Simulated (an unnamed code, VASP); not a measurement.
## One calculation of Hf2B, two programs

File INCAR:

```
PREC = Accurate
ENCUT = 520
EDIFF = 1E-6
ISMEAR = 0
SIGMA = 0.1
LREAL = F
LASPH = T
NELM = 100
ALGO = Normal
ISIF = 2
LWAVE = F
LCHARG = F
GGA = PE
NBANDS = 18
```

The input KPOINTS:

```
Automatic mesh
0
Gamma
  8 8 8
```

File POSCAR:

```
Hf2B
1.0
   -1.6488316424      1.6488316424      4.0447901227
    1.6488316424     -1.6488316424      4.0447901227
    1.6488316424      1.6488316424     -4.0447901227
Hf B
2 1
Direct
    0.6650000000      0.6650000000      0.0000000000
    0.3350000000      0.3350000000      0.0000000000
    0.0000000000      0.0000000000      0.0000000000
```

Input for the unnamed code:

```yaml
crystal:
  lattice:
    - [-1.6488316424, 1.6488316424, 4.0447901227]
    - [1.6488316424, -1.6488316424, 4.0447901227]
    - [1.6488316424, 1.6488316424, -4.0447901227]
  atoms:
    - { symbol: Hf, position: [0.665, 0.665, 0.0] }
    - { symbol: Hf, position: [0.335, 0.335, 0.0] }
    - { symbol: B, position: [0.0, 0.0, 0.0] }
basis:
  ecutwfc: 420
kpoints:
  mp_grid: { grid: [8, 8, 8] }
hamiltonian:
  xc: pbe
scf:
  occupations: { method: gaussian, width: 0.1 }
  lower_state_search: "off"
output:
  forces: true
  stress: true
  eigenvalues: true
```

Alike in both runs: task single point; functional PBE; k mesh 8 × 8 × 8; occupations gaussian, width 0.1 eV; no spin polarisation.

|  | VASP | unnamed code |
| --- | --- | --- |
| version | VASP 6.6.1 | unnamed code |
| potentials or method | VASP PAW PBE potentials, release 64 (Hf_pv, B) | scalar-relativistic, plane waves, PAW |
| plane-wave cutoff (eV) | 520 | 420 |
| valence electrons in the cell | 23 | 55 |

The unnamed code gave:

* gap on the k mesh at the Fermi level (eV): none
* pressure (GPa): 15.8
* traceless stress, the component that is largest in VASP (GPa): -2.81
* rms of the force components (eV/Å): 1.627

Q: Estimate VASP's values.

A: gap on the k mesh at the Fermi level (eV): none; pressure (GPa): 15.2; traceless stress, the component that is largest in VASP (GPa): -2.91; rms of the force components (eV/Å): 1.613.

Atom by atom the forces differ by 0.015 eV/Å (rms over components). A gap of «none» marks a metal or a gap that the smearing closes. VASP's potentials hold 23 valence electrons a cell and the unnamed code's 55, so a difference there can come from the potentials and not from the codes.

Spin-orbit coupling is off throughout.

Time and hardware:

- unnamed code: 9.9 s of wall time on 1 thread (processor not recorded), started by `dft run input.yaml --threads 1 --pin off --max-ram 2560MiB --backend cpu --events-out ev --progress --plain --runs-dir out`.

Each run was timed once on a host shared with other jobs, which can slow it. A run may also have computed things that aren't shown. The unnamed code was a development build. These times show the scale of the cost.
